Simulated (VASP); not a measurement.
# MnSb (P6_3/mmc) in VASP: notebook

MnSb is run at these levels: PBE, RPBE; tasks: single point, relaxation of cell and atoms.

Program: VASP 6.6.1. These are calculated values, not measurements. Logs are shortened: lines on timing, memory, paths and dates and some standing lists are left out, and cuts for length are marked.

## 1. The cell of the first run

It takes space group P6_3/mmc (No. 194, hexagonal). The conventional cell has a = 4.150 Å, b = 4.150 Å, c = 5.780 Å, α = 90.00°, β = 90.00°, γ = 120.00°. Within 3.8 Å of Sb (site symmetry -6m2) lie 6 Mn at 2.80 Å and 6 Sb at 3.75 Å. Mn (site symmetry -3m) has 6 Sb at 2.80 Å and 2 Mn at 2.89 Å within 3.7 Å.

## 2. Single point, PBE, collinear spin, antiferromagnetic start

The input, INCAR:

```
SYSTEM = MnSb
ALGO = Normal ; EDIFF = 1E-6
ENCUT = 520 ; GGA = PE
ISIF = 2 ; ISMEAR = -1
ISPIN = 2 ; LASPH = .True.
LCHARG = .False. ; LMAXMIX = 4
LORBIT = 11 ; LREAL = .False.
LWAVE = .False. ; MAGMOM = 0 0 4 -4
NBANDS = 30 ; NELM = 150
PREC = Accurate ; SIGMA = 0.05
```

The input, KPOINTS:

```
k-points
0
Gamma
  7 7 5
  0 0 0
```

The input, POSCAR:

```
MnSb
1.0
    4.1500000000      0.0000000000      0.0000000000
   -2.0750000000      3.5940054257      0.0000000000
    0.0000000000      0.0000000000      5.7800000000
Sb Mn
2 2
Direct
    0.6666666667      0.3333333333      0.7500000000
    0.3333333333      0.6666666667      0.2500000000
    0.0000000000      0.0000000000      0.5000000000
    0.0000000000      0.0000000000      0.0000000000
```

Potentials or basis: VASP PAW PBE potentials, release 64 (Sb, Mn_pv).

Command:

```console
$ cat potpaw_PBE.64/Sb/POTCAR potpaw_PBE.64/Mn_pv/POTCAR > POTCAR
$ mpirun -np 1 vasp_std > vasp.out
```

OUTCAR:

```text
SYSTEM = MnSb
   EDIFF = 1E-6
   ENCUT = 520
   GGA = PE
   ISIF = 2
   ISMEAR = -1
   ISPIN = 2
   LASPH = .True.
   LORBIT = 11
   LREAL = .False.
   NELM = 150
   PREC = Accurate

 ion  position               nearest neighbor table
   1  0.667  0.333  0.750-   3 2.80   4 2.80   3 2.80   4 2.80   3 2.80   4 2.80   2 3.75   2 3.75
                             2 3.75   2 3.75   2 3.75   2 3.75
   2  0.333  0.667  0.250-   3 2.80   4 2.80   3 2.80   4 2.80   3 2.80   4 2.80   1 3.75   1 3.75
                             1 3.75   1 3.75   1 3.75   1 3.75
   3  0.000  0.000  0.500-   1 2.80   2 2.80   2 2.80   1 2.80   1 2.80   2 2.80   4 2.89   4 2.89

   4  0.000  0.000  0.000-   1 2.80   2 2.80   2 2.80   1 2.80   1 2.80   2 2.80   3 2.89   3 2.89

  LATTYP: Found a hexagonal cell.
 ALAT       =     4.1500000000
 C/A-ratio  =     1.3927710843

  Lattice vectors:

 A1 = (   4.1500000000,   0.0000000000,   0.0000000000)
 A2 = (  -2.0750000000,   3.5940054257,   0.0000000000)
 A3 = (   0.0000000000,   0.0000000000,   5.7800000000)

Analysis of symmetry for initial positions (statically):
=====================================================================
 Subroutine PRICEL returns:
 Original cell was already a primitive cell.

 Routine SETGRP: Setting up the symmetry group for a
 hexagonal supercell.

 Subroutine GETGRP returns: Found 24 space group operations
 (whereof 12 operations were pure point group operations)
 out of a pool of 24 trial point group operations.

The static configuration has the point symmetry D_3d.
 The point group associated with its full space group is D_6h.

Analysis of symmetry for dynamics (positions and initial velocities):
=====================================================================
 Subroutine PRICEL returns:
 Original cell was already a primitive cell.

 Routine SETGRP: Setting up the symmetry group for a
 hexagonal supercell.

 Subroutine GETGRP returns: Found 24 space group operations
 (whereof 12 operations were pure point group operations)
 out of a pool of 24 trial point group operations.

The dynamic configuration has the point symmetry D_3d.
 The point group associated with its full space group is D_6h.

Analysis of structural, dynamic, and magnetic symmetry:
=====================================================================
 Subroutine PRICEL returns:
 Original cell was already a primitive cell.

 Routine SETGRP: Setting up the symmetry group for a
 hexagonal supercell.

 Subroutine GETGRP returns: Found 24 space group operations
 (whereof 12 operations were pure point group operations)
[... 134 lines left out ...]
   IVDW    =     0    specifies the selected vdW correction
   LEPSILON=     F    determine dielectric tensor
   LRPA    =     F    only Hartree local field effects (RPA)
 spin polarized calculation
  energy-cutoff  :      520.00
  volume of cell :       86.21
 maximum number of plane-waves:      2350
 NGX is ok and might be reduce to    32

 number of electron      36.0000011 magnetization       0.0000000

 number of electron      36.0000011 magnetization      -0.0000000

 Free energy of the ion-electron system (eV)
  ---------------------------------------------------
  ext. energy  EPLUGINS =         0.00000000
  ---------------------------------------------------
  free energy    TOTEN  =       -26.10648971 eV

  energy without entropy =      -26.07513928  energy(sigma->0) =      -26.09081449

 E-fermi :   7.6078     XC(G=0): -10.6119

 val. band max:        7.5989982328   @ k =   0.1429   0.1429   0.2000
 cond. band min:       7.6451721140   @ k =   0.4286  -0.0000   0.2000
 fundamental gap:      0.0461738812
 Fermi energy:         7.6077661927

 spin component 1

 k-point     1 :       0.0000    0.0000    0.0000
  band No.  band energies     occupation
      1     -42.1726      1.00000
      2     -42.1726      1.00000
      3     -42.1516      1.00000
      4     -38.6826      1.00000
      5     -38.6680      1.00000
      6     -38.6680      1.00000
[... 781 lines left out ...]
     29      15.2895      0.00000
     30      15.6241      0.00000
 Fermi energy:         7.6077661927

 spin component 2

 k-point     1 :       0.0000    0.0000    0.0000
  band No.  band energies     occupation
      1     -42.1726      1.00000
      2     -42.1726      1.00000
      3     -42.1516      1.00000
      4     -38.6826      1.00000
      5     -38.6680      1.00000
      6     -38.6680      1.00000
[... 781 lines left out ...]
     29      15.2895      0.00000
     30      15.6241      0.00000

------------------------ aborting loop because EDIFF is reached ----------------------------------------

  FORCE on cell =-STRESS in cart. coord.  units (eV):
  Direction    XX          YY          ZZ          XY          YZ          ZX
  --------------------------------------------------------------------------------------
  -------------------------------------------------------------------------------------
  Total       -1.9702870     -1.9702870     -1.9191529      0.0000000      0.0000000      0.0000000
  in kB      -36.6172238    -36.6172238    -35.6669116      0.0000000      0.0000000      0.0000000
  external PRESSURE =     -36.3004531 kB  Pullay stress =       0.0000000 kB

 VOLUME and BASIS-vectors are now :
 -----------------------------------------------------------------------------
  energy-cutoff  :      520.00
  volume of cell :       86.21
      direct lattice vectors                 reciprocal lattice vectors
     4.150000000  0.000000000  0.000000000     0.240963855  0.139120547  0.000000000
    -2.075000000  3.594005426  0.000000000     0.000000000  0.278241094  0.000000000
     0.000000000  0.000000000  5.780000000     0.000000000  0.000000000  0.173010381

 POSITION                                       TOTAL-FORCE (eV/Angst)
 -----------------------------------------------------------------------------------
      2.07500      1.19800      4.33500        -0.000000      0.000000      0.000000
     -0.00000      2.39600      1.44500         0.000000     -0.000000      0.000000
      0.00000      0.00000      2.89000        -0.000000      0.000000      0.000000
      0.00000      0.00000      0.00000        -0.000000      0.000000      0.000000
 -----------------------------------------------------------------------------------
    total drift:                               -0.000000      0.000000      0.000000

  FREE ENERGIE OF THE ION-ELECTRON SYSTEM (eV)
  ---------------------------------------------------
  free  energy   TOTEN  =       -26.1064897071 eV

  energy  without entropy=      -26.0751392815  energy(sigma->0) =      -26.09081449

 total charge

# of ion       s       p       d       tot
------------------------------------------
    1        1.137   1.259   0.044   2.440
    2        1.137   1.259   0.044   2.440
    3        0.272   6.208   5.038  11.518
    4        0.272   6.208   5.038  11.518
--------------------------------------------------
tot          2.817  14.934  10.165  27.916

 magnetization (x)

# of ion       s       p       d       tot
------------------------------------------
    1        0.000   0.000   0.000   0.000
    2        0.000   0.000   0.000   0.000
    3        0.039   0.040   3.256   3.335
    4       -0.039  -0.040  -3.256  -3.335
--------------------------------------------------
tot          0.000   0.000  -0.000  -0.000
```

OSZICAR:

```text
N       E                     dE             d eps       ncg     rms          rms(c)
DAV:   1     0.314175659306E+03    0.31418E+03   -0.18692E+04  3192   0.120E+03
DAV:   2    -0.110037595965E+02   -0.32518E+03   -0.31273E+03  2988   0.341E+02
DAV:   3    -0.276851461835E+02   -0.16681E+02   -0.16242E+02  3386   0.872E+01
DAV:   4    -0.280186164556E+02   -0.33347E+00   -0.33262E+00  3248   0.119E+01
DAV:   5    -0.280257011040E+02   -0.70846E-02   -0.70845E-02  3304   0.197E+00    0.150E+01
DAV:   6    -0.294396850146E+02   -0.14140E+01   -0.24466E+01  3078   0.500E+01    0.210E+01
DAV:   7    -0.260171862986E+02    0.34225E+01   -0.21155E+01  3126   0.364E+01    0.524E+00
DAV:   8    -0.261056726419E+02   -0.88486E-01   -0.54884E-01  3132   0.451E+00    0.251E+00
DAV:   9    -0.261026471789E+02    0.30255E-02   -0.11431E-01  3324   0.314E+00    0.120E+00
DAV:  10    -0.261046043645E+02   -0.19572E-02   -0.16276E-02  3090   0.777E-01    0.572E-01
DAV:  11    -0.261062973603E+02   -0.16930E-02   -0.37673E-03  3238   0.459E-01    0.182E-01
DAV:  12    -0.261064720422E+02   -0.17468E-03   -0.82134E-04  3350   0.191E-01    0.712E-02
DAV:  13    -0.261064807420E+02   -0.86998E-05   -0.82179E-05  3114   0.580E-02    0.358E-02
DAV:  14    -0.261064893219E+02   -0.85800E-05   -0.22031E-05  3036   0.258E-02    0.775E-03
DAV:  15    -0.261064897071E+02   -0.38520E-06   -0.24987E-06  3174   0.120E-02
   1 F= -.26106490E+02 E0= -.26090814E+02  d E =-.313504E-01  mag=     0.0000
```

stdout:

```text
POSCAR found type information on POSCAR SbMn
 POSCAR found :  2 types and       4 ions
 scaLAPACK will be used
 LDA part: xc-table for (Slater+PW92), standard interpolation
 POSCAR, INCAR and KPOINTS ok, starting setup
 FFT: planning ... GRIDC
 FFT: planning ... GRID_SOFT
 FFT: planning ... GRID
 WAVECAR not read
 entering main loop
```

It took 64 s on 1 thread of Intel Xeon 6975P-C (Granite Rapids), shared host; peak memory 0.29 GiB.

What came out:

- Free energy: -26.1065 eV
- Pressure: -3.6 GPa
- Band gap on the k mesh: zero (filled and empty bands overlap)
- Net moment: 0.00 μB per cell
- Site moments: Sb +0.00; Mn +3.33, -3.33 μB
- Valence electrons inside the program's atomic spheres: Sb 2.44; Mn 11.52

Stress tensor (GPa, compression positive):
```
-3.66  0.00  0.00
 0.00 -3.66  0.00
 0.00  0.00 -3.57
```

Caveat: the cell stands under tension; the antiferromagnetic order is the one typed at the start, and another may lie lower; spin-orbit coupling is left out, which moves the levels of the heavy elements.

## 3. Single point, PBE, collinear spin, ferrimagnetic start

The input, INCAR:

```
SYSTEM = MnSb
ALGO = Normal
EDIFF = 1E-7
ENCUT = 520
GGA = PE
ISIF = 2
ISMEAR = -1
ISPIN = 2
LASPH = .True.
LCHARG = .False.
LMAXMIX = 4
LORBIT = 11
LREAL = .False.
LWAVE = .False.
MAGMOM = 0 0 4 -2
NBANDS = 30
NELM = 150
PREC = Accurate
SIGMA = 0.05
```

KPOINTS is that of step 2.

POSCAR is that of step 2.

Potentials or basis: VASP PAW PBE potentials, release 64 (Sb, Mn_pv).

Command:

```console
$ cat potpaw_PBE.64/Sb/POTCAR potpaw_PBE.64/Mn_pv/POTCAR > POTCAR
$ mpirun -np 1 vasp_std > vasp.out
```

Run time: 2 min. Hardware: 1 thread of Intel Xeon 6975P-C (Granite Rapids), shared host; peak memory 0.32 GiB.

It converged, with:

```
Free energy                                           : -26.1065 eV
Pressure                                              : -3.6 GPa
Band gap on the k mesh                                : zero (filled and empty bands overlap)
Net moment                                            : 0.00 μB per cell
Site moments                                          : Sb +0.00; Mn +3.33, -3.33 μB
Valence electrons inside the program's atomic spheres : Sb 2.44; Mn 11.52
```

Stress tensor (GPa, compression positive):
```
-3.64  0.00  0.00
 0.00 -3.64  0.00
 0.00  0.00 -3.55
```

Levels at points of the mesh, in eV from the Fermi level:
Spin up:
```csv
k point,band 14,band 15,band 16,band 17,band 18,band 19,band 20,band 21,band 22,band 23
"(0.00, 0.00, 0.00)",-2.55,-0.77,-0.77,0.57,0.57,0.78,0.78,1.46,2.56,3.11
```
Spin down:
| k point | band 14 | band 15 | band 16 | band 17 | band 18 | band 19 | band 20 | band 21 | band 22 | band 23 |
| --- | --- | --- | --- | --- | --- | --- | --- | --- | --- | --- |
| (0.00, 0.00, 0.00) | -2.55 | -0.77 | -0.77 | 0.57 | 0.57 | 0.78 | 0.78 | 1.46 | 2.56 | 3.11 |

Caveat: the cell stands under tension; spin-orbit coupling is left out, which moves the levels of the heavy elements.

## 4. Single point, PBE, collinear spin, ferromagnetic start

The input, INCAR:

```
SYSTEM = MnSb
PREC     = Accurate       ! precision mode
ENCUT    = 520            ! plane-wave cutoff, eV
EDIFF    = 1E-6           ! SCF threshold, eV
ISMEAR   = -1             ! smearing method
SIGMA    = 0.05           ! smearing width, eV
LREAL    = .False.        ! projectors in reciprocal space
LASPH    = .True.         ! aspherical terms in the spheres
NELM     = 150            ! most SCF steps
ALGO     = Normal         ! electronic algorithm
ISIF     = 2              ! what is computed and relaxed
LWAVE    = .False.        ! write WAVECAR
LCHARG   = .False.        ! write CHGCAR
ISPIN    = 2              ! spin polarisation
MAGMOM   = 0 0 3.15 4.8   ! initial moments
LORBIT   = 11             ! projections on sites
LMAXMIX  = 4              ! l up to which the mixer works
GGA      = PE             ! functional
NBANDS   = 30             ! bands
```

The input, KPOINTS:

```
Automatic mesh
0
Gamma
  7 7 5
  0 0 0
```

POSCAR is that of step 3.

Command:

```console
$ cat potpaw_PBE.64/Sb/POTCAR potpaw_PBE.64/Mn_pv/POTCAR > POTCAR
$ mpirun -np 1 vasp_std > vasp.out
```

Run time: 1.7 min. Hardware: 1 thread of Intel Xeon 6975P-C (Granite Rapids), shared host; peak memory 0.32 GiB.

The run converged. Its results:

- Free energy: -26.3208 eV
- Pressure: -3.2 GPa
- Net moment: 6.71 μB per cell
- Site moments: Sb -0.13; Mn +3.40 μB
- Valence electrons inside the program's atomic spheres: Sb 2.44; Mn 11.51

Stress tensor (GPa, compression positive):
```
-2.88  0.00  0.00
 0.00 -2.88  0.00
 0.00  0.00 -3.94
```

Levels at points of the mesh, in eV from the Fermi level:
Spin up:
```csv
k point,band 18,band 19,band 20,band 21,band 22,band 23,band 24,band 25
"(0.00, 0.00, 0.00)",-1.88,-0.53,0.49,0.49,2.25,2.25,2.62,3.01
```
Spin down:
| k point | band 13 | band 14 | band 15 | band 16 | band 17 | band 18 |
| --- | --- | --- | --- | --- | --- | --- |
| (0.00, 0.00, 0.00) | 0.01 | 0.01 | 0.30 | 0.30 | 0.55 | 0.55 |

Caveat: the cell stands under tension; spin-orbit coupling is left out, which moves the levels of the heavy elements; the run started ferromagnetic, and an antiferromagnetic order may lie lower in energy.

## 5. Single point, PBE, collinear spin, ferromagnetic start

The input, INCAR:

```
  PREC = Accurate
  ENCUT = 680
  EDIFF = 1E-6
  ISMEAR = -1
  SIGMA = 0.05
  LREAL = F
  LASPH = T
  NELM = 200
  ALGO = Normal
  ISIF = 2
  LWAVE = F
  LCHARG = T
  ISPIN = 2
  MAGMOM = 0 0 1 1
  LORBIT = 11
  NUPDOWN = 2.0
  LMAXMIX = 4
  GGA = PE
  LELF = T
  LVHAR = T
  NBANDS = 42
  GGA_COMPAT = F
```

The input, KPOINTS:

```
Automatic mesh
0
Gamma
  6 6 4
```

POSCAR is that of step 4.

Potentials or basis: VASP PAW PBE potentials, release 64 (Sb_d_GW, Mn_sv).

Command:

```console
$ cat potpaw_PBE.64/Sb_d_GW/POTCAR potpaw_PBE.64/Mn_sv/POTCAR > POTCAR
$ mpirun -np 1 vasp_std > vasp.out
```

Wall time 5.2 min (1 thread of Intel Xeon Platinum 8375C at 2.90GHz (Ice Lake), shared host); peak memory 0.4 GiB.

It converged, with:

```
Free energy                                           : -24.9247 eV
Pressure                                              : -14.3 GPa
Net moment                                            : 2.00 μB per cell
Site moments                                          : Sb -0.10; Mn +1.10 μB
Valence electrons inside the program's atomic spheres : Sb 12.70; Mn 12.92
```

Stress tensor (GPa, compression positive):
```
-12.96   0.00   0.00
  0.00 -12.96   0.00
  0.00   0.00 -17.06
```

Caveat: the cell stands under tension; spin-orbit coupling is left out, which moves the levels of the heavy elements; the total moment is fixed, so each spin has its own Fermi level and the state may be an excited one; the run started ferromagnetic, and an antiferromagnetic order may lie lower in energy.

## 6. Relaxation of cell and atoms, RPBE, collinear spin, ferromagnetic start

The input, INCAR:

```
SYSTEM = MnSb
ALGO = Normal
EDIFF = 1E-6
EDIFFG = -0.01
ENCUT = 600
GGA = RP
IBRION = 2
ISIF = 3
ISMEAR = -1
ISPIN = 2
LASPH = .True.
LCHARG = .False.
LMAXMIX = 4
LORBIT = 11
LREAL = .False.
LWAVE = .False.
MAGMOM = 0 0 4 4
NELM = 150
NSW = 60
PREC = Accurate
SIGMA = 0.05
```

The input, KPOINTS:

```
k-points
0
Gamma
  7 7 5
  0 0 0
```

POSCAR is that of step 5.

Potentials or basis: VASP PAW PBE potentials, release 64 (Sb, Mn_pv).

Command:

```console
$ cat potpaw_PBE.64/Sb/POTCAR potpaw_PBE.64/Mn_pv/POTCAR > POTCAR
$ mpirun -np 1 vasp_std > vasp.out
```

Wall time 7.2 min (1 thread of Intel Xeon 6975P-C (Granite Rapids), shared host); peak memory 0.35 GiB.

The run converged. Its results:

```yaml
Free_energy: -24.8651 eV
Relaxed_volume: 21.31 Å³/atom
Relaxed_cell: a = 4.158 Å, b = 4.158 Å, c = 5.692 Å, α = 90.00°, β = 90.00°, γ = 120.00°
Space_group_after_relaxing_to_0.1_Å: P6_3/mmc (No. 194)
Energy_gained_by_relaxing: 1.1 meV/atom
Ionic_steps: 6
Pressure_after_relaxing: 0.0 GPa
Net_moment: 6.71 μB per cell
Site_moments: Sb -0.14; Mn +3.41 μB
Valence_electrons_inside_the_program's_atomic_spheres: Sb 2.44; Mn 11.51
```

Stress tensor (GPa, compression positive):
```
-0.01  0.00  0.00
 0.00 -0.01  0.00
 0.00  0.00  0.07
```

The path:
```
step  energy change (eV)  largest force (eV/Å)  pressure (GPa)  volume (Å³)
   1              0.0000                0.0000           -0.49        86.21
   2             -0.0031                0.0000           -0.04        85.38
   3             -0.0035                0.0000            0.15        85.02
   4             -0.0036                0.0000            0.21        84.94
   5             -0.0043                0.0000            0.09        85.11
   6             -0.0043                0.0000            0.02        85.22
```

Final structure:
```xyz
4
Lattice="4.1580 0.0000 0.0000 -2.0790 3.6010 0.0000 0.0000 0.0000 5.6916" Properties=species:S:1:pos:R:3 pbc="T T T"
Sb    2.0790    1.2003    4.2687
Sb    0.0000    2.4007    1.4229
Mn    0.0000    0.0000    2.8458
Mn    0.0000    0.0000    0.0000
```

Levels at points of the mesh, in eV from the Fermi level:
Spin up:
| k point | band 19 | band 20 | band 21 | band 22 | band 23 | band 24 |
| --- | --- | --- | --- | --- | --- | --- |
| (0.00, 0.00, 0.00) | -0.48 | 0.41 | 0.41 | 2.20 | 2.20 | 2.74 |
Spin down:
```csv
k point,band 12,band 13,band 14,band 15,band 16,band 17,band 18,band 19
"(0.00, 0.00, 0.00)",-0.97,0.01,0.01,0.34,0.34,0.47,0.47,1.56
```

Caveat: the PAW data sets were made with another functional, which shifts forces and pressure a little; spin-orbit coupling is left out, which moves the levels of the heavy elements; the run started ferromagnetic, and an antiferromagnetic order may lie lower in energy.

## 7. Summary

| task | level | potentials or basis | spin | fixed moment (μB) | cell | k mesh | cutoff (eV) | gap on the mesh (eV) | pressure (GPa) | moment (μB) |
| --- | --- | --- | --- | --- | --- | --- | --- | --- | --- | --- |
| single point | PBE | VASP PAW PBE potentials, release 64 (Sb, Mn_pv) | collinear, antiferromagnetic start | - | as given | 7 × 7 × 5 | 520 | none | -3.6 | 0.00 |
| single point | PBE | VASP PAW PBE potentials, release 64 (Sb, Mn_pv) | collinear, ferrimagnetic start | - | as given | 7 × 7 × 5 | 520 | none | -3.6 | 0.00 |
| single point | PBE | VASP PAW PBE potentials, release 64 (Sb, Mn_pv) | collinear, ferromagnetic start | - | as given | 7 × 7 × 5 | 520 | none | -3.2 | 6.71 |
| single point | PBE | VASP PAW PBE potentials, release 64 (Sb_d_GW, Mn_sv) | collinear, ferromagnetic start | 2.0 | as given | 6 × 6 × 4 | 680 | - | -14.3 | 2.00 |
| relaxation of cell and atoms | RPBE | VASP PAW PBE potentials, release 64 (Sb, Mn_pv) | collinear, ferromagnetic start | - | relaxed | 7 × 7 × 5 | 600 | none | 0.0 | 6.71 |

Alike in all rows: smearing fermi-dirac 0.05 eV.

Caveats: spin-orbit coupling is left out, which moves the levels of the heavy elements; the cell stands under tension (at least some runs); the run started ferromagnetic, and an antiferromagnetic order may lie lower in energy (at least some runs); the antiferromagnetic order is the one typed at the start, and another may lie lower (at least some runs); the total moment is fixed, so each spin has its own Fermi level and the state may be an excited one (at least some runs); the PAW data sets were made with another functional, which shifts forces and pressure a little (at least some runs).

Total energies depend on the potentials used, so only differences within one code and one set of settings carry meaning.

The gap in the log of VASP goes by the Fermi energy; the results here count the filled bands.